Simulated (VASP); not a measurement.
# CdS (P6_3mc) in VASP: single point with PBE

Aim: the single point of CdS with PBE.

Everything below comes from runs of VASP 6.6.1. Logs are shortened: lines on timing, memory, paths and dates and some standing lists are left out, and cuts for length are marked.

### 1 The cell of the first run

The structure is hexagonal, space group P6_3mc (No. 186). The conventional cell has a = 4.161 Å, b = 4.161 Å, c = 6.713 Å, α = 90.00°, β = 90.00°, γ = 120.00°. Cd (site symmetry 3m) has 4 S at 2.54 Å within 3.3 Å. Within 3.3 Å of S (site symmetry 3m) lie 4 Cd at 2.54 Å.

### 2 Single point, PBE

The input, INCAR:

```
ALGO = Normal ; EDIFF = 1E-6
ENCUT = 500 ; GGA = PE
GGA_COMPAT = F ; ISIF = 2
ISMEAR = 0 ; LASPH = T
LCHARG = T ; LELF = T
LREAL = F ; LVHAR = T
LWAVE = F ; NBANDS = 26
NELM = 120 ; PREC = Accurate
SIGMA = 0.03
```

The input, KPOINTS:

```
k-points
0
Gamma
  8 8 5
```

The input, POSCAR:

```
CdS
1.0
    4.1608160020      0.0000000000      0.0000000000
   -2.0804080010      3.6033723582      0.0000000000
    0.0000000000      0.0000000000      6.7130000000
Cd S
2 2
Direct
    0.3333333333      0.6666666667     -0.0007732564
    0.6666666667      0.3333333333      0.4992267436
    0.3333333333      0.6666666667      0.3777732564
    0.6666666667      0.3333333333      0.8777732564
```

Potentials or basis: VASP PAW PBE potentials, release 64 (Cd, S).

Started as:

```sh
$ cat potpaw_PBE.64/Cd/POTCAR potpaw_PBE.64/S/POTCAR > POTCAR
$ mpirun -np 1 vasp_std > vasp.out
```

OUTCAR:

```text
EDIFF = 1E-6
   ENCUT = 500
   GGA = PE
   ISIF = 2
   ISMEAR = 0
   LASPH = T
   LREAL = F
   NELM = 120
   PREC = Accurate

 ion  position               nearest neighbor table
   1  0.333  0.667  0.999-   4 2.54   4 2.54   4 2.54   3 2.54
   2  0.667  0.333  0.499-   3 2.54   3 2.54   3 2.54   4 2.54
   3  0.333  0.667  0.378-   2 2.54   2 2.54   2 2.54   1 2.54
   4  0.667  0.333  0.878-   1 2.54   1 2.54   1 2.54   2 2.54

  LATTYP: Found a hexagonal cell.
 ALAT       =     4.1608160020
 C/A-ratio  =     1.6133854505

  Lattice vectors:

 A1 = (   4.1608160020,   0.0000000000,   0.0000000000)
 A2 = (  -2.0804080010,   3.6033723582,   0.0000000000)
 A3 = (   0.0000000000,   0.0000000000,   6.7130000000)

Analysis of symmetry for initial positions (statically):
=====================================================================
 Subroutine PRICEL returns:
 Original cell was already a primitive cell.

 Routine SETGRP: Setting up the symmetry group for a
 hexagonal supercell.

 Subroutine GETGRP returns: Found 12 space group operations
 (whereof  6 operations were pure point group operations)
 out of a pool of 24 trial point group operations.

The static configuration has the point symmetry C_3v.
 The point group associated with its full space group is C_6v.

Analysis of symmetry for dynamics (positions and initial velocities):
=====================================================================
 Subroutine PRICEL returns:
 Original cell was already a primitive cell.

 Routine SETGRP: Setting up the symmetry group for a
 hexagonal supercell.

 Subroutine GETGRP returns: Found 12 space group operations
 (whereof  6 operations were pure point group operations)
 out of a pool of 24 trial point group operations.

The dynamic configuration has the point symmetry C_3v.
 The point group associated with its full space group is C_6v.

 Subroutine INISYM returns: Found 12 space group operations
 (whereof  6 operations are pure point group operations),
 and found     1 'primitive' translations

----------------------------------------------------------------------------------------

                                     Primitive cell

  volume of cell :     100.6478

  direct lattice vectors                    reciprocal lattice vectors
     4.160816002  0.000000000  0.000000000     0.240337472  0.138758904  0.000000000
    -2.080408001  3.603372358  0.000000000     0.000000000  0.277517808  0.000000000
     0.000000000  0.000000000  6.713000000     0.000000000  0.000000000  0.148964695

  length of vectors
     4.160816002  4.160816002  6.713000000     0.277517808  0.277517808  0.148964695

  position of ions in fractional coordinates (direct lattice)
     0.333333333  0.666666667  0.999226744
     0.666666667  0.333333333  0.499226744
     0.333333333  0.666666667  0.377773256
     0.666666667  0.333333333  0.877773256

  ion indices of the primitive-cell ions
   primitive index   ion index
                 1           1
                 2           2
                 3           3
                 4           4

----------------------------------------------------------------------------------------

 KPOINTS: k-points

Automatic generation of k-mesh.
 Grid dimensions read from file:
 generate k-points for:    8    8    5

 Generating k-lattice:

  Cartesian coordinates                     Fractional coordinates (reciprocal lattice)
     0.030042184  0.017344863  0.000000000     0.125000000 -0.000000000  0.000000000
     0.000000000  0.034689726  0.000000000     0.000000000  0.125000000  0.000000000
     0.000000000  0.000000000  0.029792939     0.000000000  0.000000000  0.200000000

  Length of vectors
     0.034689726  0.034689726  0.029792939

  Shift w.r.t. Gamma in fractional coordinates (k-lattice)
     0.000000000  0.000000000  0.000000000

 Subroutine IBZKPT returns following result:
 ===========================================

 Found     30 irreducible k-points:

 Following reciprocal coordinates:
            Coordinates               Weight
  0.000000  0.000000  0.000000      1.000000
  0.125000  0.000000  0.000000      6.000000
  0.250000  0.000000  0.000000      6.000000
  0.375000  0.000000  0.000000      6.000000
  0.500000  0.000000  0.000000      3.000000
  0.125000  0.125000  0.000000      6.000000
[... 16 lines left out ...]
  0.250000  0.000000  0.400000     12.000000
  0.375000  0.000000  0.400000     12.000000
 [... further k-points ...]
   k-points           NKPTS =     30   k-points in BZ     NKDIM =     30   number of bands    NBANDS=     26
   number of dos      NEDOS =    301   number of ions     NIONS =      4
   total plane-waves  NPLWV =  45000
   dimension x,y,z NGX =    30 NGY =   30 NGZ =   50
   dimension x,y,z NGXF=    60 NGYF=   60 NGZF=  100
   ions per type =               2   2
   NGX,Y,Z   is equivalent  to a cutoff of  11.99, 11.99, 12.38 a.u.
   NGXF,Y,Z  is equivalent  to a cutoff of  23.97, 23.97, 24.76 a.u.
 SYSTEM =  unknown system
   PREC   = accura    normal or accurate (medium, high low for compatibility)
   ISTART =      0    job   : 0-new  1-cont  2-samecut
   ICHARG =      2    charge: 1-file 2-atom 10-const
   ISPIN  =      1    spin polarized calculation?
   LNONCOLLINEAR =      F non collinear calculations
   LSORBIT =      F    spin-orbit coupling
   LASPH  =      T    aspherical Exc in radial PAW
   ENCUT  =  500.0 eV  36.75 Ry    6.06 a.u.   7.59  7.59 12.24*2*pi/ulx,y,z
   NELM   =    120;   NELMIN=  2; NELMDL= -5     # of ELM steps
   EDIFF  = 0.1E-05   stopping-criterion for ELM
   LREAL  =      F    real-space projection
   EDIFFG = 0.1E-04   stopping-criterion for IOM
   NSW    =      0    number of steps for IOM
   IBRION =     -1    ionic relax: 0-MD 1-quasi-New 2-CG
   NFREE  =      0    steps in history (QN), initial steepest desc. (CG)
   ISIF   =      2    stress and relaxation
   ISYM   =      2    0-nonsym 1-usesym 2-fastsym
   POTIM  = 0.5000    time-step for ionic-motion
   TEBEG  =    0.0;   TEEND  =   0.0 temperature during run
   PSTRESS=    0.0 pullay stress
   NELECT =      36.0000    total number of electrons
   NUPDOWN=      -1.0000    fix difference up-down
   EMIN   =  10.00;   EMAX   =-10.00  energy-range for DOS
   EFERMI =   0.00;   METHOD = LEGACY
   ISMEAR =     0;   SIGMA  =   0.03  broadening in eV -4-tet -1-fermi 0-gaus
   EFERMI_NEDOS =   21; number of points for ismear=-14 and -15
   IALGO  =     38    algorithm
   IMIX   =      4    mixing-type and parameters
     AMIX     =   0.40;   BMIX     =  1.00
     AMIX_MAG =   1.60;   BMIX_MAG =  1.00
  volume/ion in A,a.u.               =      25.16       169.80
  Fermi-wavevector in a.u.,A,eV,Ry     =   1.162093  2.196037 18.374127  1.350460
  Thomas-Fermi vector in A             =   2.298658
   LORBIT       =      0    0 simple, 1 ext, 2 COOP (PROOUT), +10 PAW based schemes
   GGA     = PE    functional components
   LHFCALC =     F    Hartree Fock is set to
   AEXX    =    0.0000 exact exchange contribution
   IVDW    =     0    specifies the selected vdW correction
   LEPSILON=     F    determine dielectric tensor
   LRPA    =     F    only Hartree local field effects (RPA)
 non-spin polarized calculation
 Gauss-broadening in eV      SIGMA  =   0.03
  energy-cutoff  :      500.00
  volume of cell :      100.65
 maximum number of plane-waves:      2579
   NGX = 15   NGY = 15   NGZ = 25

 number of electron      35.9999974 magnetization

 Free energy of the ion-electron system (eV)
  ---------------------------------------------------
  ext. energy  EPLUGINS =         0.00000000
  ---------------------------------------------------
  free energy    TOTEN  =       -12.27031552 eV

  energy without entropy =      -12.27031552  energy(sigma->0) =      -12.27031552

 E-fermi :   1.3287     XC(G=0):  -9.0770

 val. band max:        1.1818593919   @ k =   0.0000   0.0000   0.0000
 cond. band min:       2.3911573134   @ k =   0.0000   0.0000   0.0000
 fundamental gap:      1.2092979215
 Fermi energy:         1.3287138055

 k-point     1 :       0.0000    0.0000    0.0000
  band No.  band energies     occupation
      1     -11.0953      2.00000
      2     -10.6715      2.00000
      3      -6.4598      2.00000
      4      -6.4597      2.00000
      5      -6.4597      2.00000
      6      -6.3786      2.00000
[... 18 lines left out ...]
     25       8.7459      0.00000
     26       8.9227      0.00000

 k-point     2 :       0.1250    0.0000    0.0000
  band No.  band energies     occupation
      1     -11.0419      2.00000
      2     -10.6485      2.00000
      3      -6.4467      2.00000
      4      -6.4376      2.00000
      5      -6.4150      2.00000
      6      -6.3530      2.00000
[... 18 lines left out ...]
     25       8.7700      0.00000
     26       9.0794      0.00000

 k-point     3 :       0.2500    0.0000    0.0000
  band No.  band energies     occupation
      1     -10.9076      2.00000
      2     -10.5977      2.00000
      3      -6.4039      2.00000
      4      -6.3910      2.00000
      5      -6.3072      2.00000
      6      -6.2727      2.00000
[... 18 lines left out ...]
     25       9.1791      0.00000
     26       9.7353      0.00000

 k-point     4 :       0.3750    0.0000    0.0000
  band No.  band energies     occupation
      1     -10.7594      2.00000
      2     -10.5599      2.00000
      3      -6.3743      2.00000
      4      -6.3576      2.00000
      5      -6.2163      2.00000
      6      -6.1988      2.00000
[... 18 lines left out ...]
     25       9.6251      0.00000
     26      10.3879      0.00000
[... 496 lines left out ...]
      1     -10.9012      2.00000
      2     -10.7788      2.00000
      3      -6.4140      2.00000
      4      -6.4119      2.00000
      5      -6.3892      2.00000
      6      -6.3842      2.00000
[... 18 lines left out ...]
     25       8.4158      0.00000
     26       8.4706      0.00000

 k-point    23 :       0.2500    0.0000    0.4000
  band No.  band energies     occupation
      1     -10.7933      2.00000
      2     -10.6969      2.00000
      3      -6.3710      2.00000
      4      -6.3521      2.00000
      5      -6.3381      2.00000
      6      -6.3155      2.00000
[... 18 lines left out ...]
     25       8.7158      0.00000
     26       9.2109      0.00000

 k-point    24 :       0.3750    0.0000    0.4000
  band No.  band energies     occupation
      1     -10.6814      2.00000
      2     -10.6193      2.00000
      3      -6.3566      2.00000
      4      -6.3089      2.00000
      5      -6.3007      2.00000
      6      -6.2508      2.00000
[... 18 lines left out ...]
     25       9.0850      0.00000
     26       9.8978      0.00000

 [... further k-points ...]

------------------------ aborting loop because EDIFF is reached ----------------------------------------

  FORCE on cell =-STRESS in cart. coord.  units (eV):
  Direction    XX          YY          ZZ          XY          YZ          ZX
  --------------------------------------------------------------------------------------
  -------------------------------------------------------------------------------------
  Total        1.3549758      1.3549758      1.6107009      0.0000000      0.0000000      0.0000000
  in kB       21.5693882     21.5693882     25.6401873      0.0000000      0.0000000      0.0000000
  external PRESSURE =      22.9263212 kB  Pullay stress =       0.0000000 kB

 VOLUME and BASIS-vectors are now :
 -----------------------------------------------------------------------------
  energy-cutoff  :      500.00
  volume of cell :      100.65
      direct lattice vectors                 reciprocal lattice vectors
     4.160816002  0.000000000  0.000000000     0.240337472  0.138758904  0.000000000
    -2.080408001  3.603372358  0.000000000     0.000000000  0.277517808  0.000000000
     0.000000000  0.000000000  6.713000000     0.000000000  0.000000000  0.148964695

 POSITION                                       TOTAL-FORCE (eV/Angst)
 -----------------------------------------------------------------------------------
     -0.00000      2.40225      6.70781         0.000000      0.000000     -0.000423
      2.08041      1.20112      3.35131        -0.000000      0.000000     -0.000423
     -0.00000      2.40225      2.53599         0.000000      0.000000      0.000423
      2.08041      1.20112      5.89249        -0.000000     -0.000000      0.000423
 -----------------------------------------------------------------------------------
    total drift:                               -0.000000     -0.000000     -0.000808

  FREE ENERGIE OF THE ION-ELECTRON SYSTEM (eV)
  ---------------------------------------------------
  free  energy   TOTEN  =       -12.2703155201 eV

  energy  without entropy=      -12.2703155201  energy(sigma->0) =      -12.27031552
```

Wall time 69 s (1 thread of Intel Xeon 8481C, shared host); peak memory 0.23 GiB.

What came out:

- Free energy: -12.2703 eV
- Pressure: 2.3 GPa
- Band gap on the k mesh: 1.21 eV

Stress tensor (GPa, compression positive):
```
2.16 0.00 0.00
0.00 2.16 0.00
0.00 0.00 2.56
```

Levels at points of the mesh, in eV from the valence-band top:
```csv
k point,band 16,band 17,band 18,band 19,band 20,band 21
"(0.00, 0.00, 0.00)",-0.02,0.00,0.00,1.21,2.73,6.46
"(0.50, 0.00, 0.00)",-1.85,-1.24,-0.74,3.72,3.86,5.16
```
